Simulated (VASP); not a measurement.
Bi6O, 7 atoms in the cell. The typed cell holds 7 atoms: a = 6.398 Å, b = 6.401 Å, c = 6.993 Å, α = 62.72°, β = 62.73°, γ = 59.98°. 

```yaml
Program: VASP 6.6.1
Task: single point
Functional: PBE
Potentials_or_basis: VASP PAW PBE potentials, release 64 (Bi_d, O)
Cutoff: 520 eV
k_mesh: 6 × 6 × 6
Occupations: gaussian, width 0.2 eV
Spin: no spin polarisation
Dipole_correction: no
Further_INCAR_settings: ALGO = Fast; EDIFF = 1e-06; NBANDS = 57
```

Potentials or basis: VASP PAW PBE potentials, release 64 (Bi_d, O).

Command:

```console
$ cat potpaw_PBE.64/Bi_d/POTCAR potpaw_PBE.64/O/POTCAR > POTCAR
$ mpirun -np 1 vasp_std > vasp.out
```

Hardware: 1 thread of Oxide Virtual Turin-like Processor (shared host).

Estimate the wall time of this run.

It took 36 min on 1 thread of Oxide Virtual Turin-like Processor, with other jobs on the host, peak memory 0.96 GiB. Counts: scf iterations 15, k points 112.
